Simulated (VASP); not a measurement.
Wanted: the native input for a VASP 6.6.1 run.

```yaml
Task: single point
Functional: PBE
Potentials_or_basis: VASP PAW PBE potentials, release 64 (Gd)
Cutoff: 520 eV
k_mesh: 11 × 11 × 11
Occupations: fermi-dirac, width 0.05 eV
Spin: collinear spin, ferromagnetic start
Starting_moments: "[6.01] μB"
Fixed_moment: 6.01 μB
Dipole_correction: no
Further_INCAR_settings: ALGO = Normal; EDIFF = 1e-07; NBANDS = 19
```

The structure of Gd lies in POSCAR:

```
Gd
1.0
    0.0000000000      2.5858190855      2.5858190855
    2.5858190855      0.0000000000      2.5858190855
    2.5858190855      2.5858190855      0.0000000000
Gd
1
Direct
    0.0000000000      0.0000000000      0.0000000000
```

This isn't the form of Gd at room conditions, which is hcp.

These files were run (other wordings do the same):

INCAR

```
SYSTEM = Gd
ALGO = Normal
EDIFF = 1E-7
ENCUT = 520
GGA = PE
ISIF = 2
ISMEAR = -1
ISPIN = 2
LASPH = .True.
LCHARG = .False.
LMAXMIX = 6
LORBIT = 11
LREAL = .False.
LWAVE = .False.
MAGMOM = 6.01
NBANDS = 19
NELM = 150
NUPDOWN = 6.01
PREC = Accurate
SIGMA = 0.05
```

KPOINTS

```
k-points
0
Gamma
  11 11 11
  0 0 0
```

Potentials or basis: VASP PAW PBE potentials, release 64 (Gd).

Run with:

```console
$ cat potpaw_PBE.64/Gd/POTCAR > POTCAR
$ mpirun -np 1 vasp_std > vasp.out
```

It gave:

```json
{
 "Pressure": "-0.3 GPa",
 "Net moment": "6.01 μB per cell",
 "Site moments": "Gd +6.41 μB",
 "Valence electrons inside the program's atomic spheres": "Gd 15.22"
}
```

Caveat: the total moment is fixed, so each spin has its own Fermi level and the state may be an excited one.

It took 81 s on 1 thread of AMD EPYC 9R45 96-Core Processor (Zen 5), with other jobs on the host, peak memory 0.19 GiB.
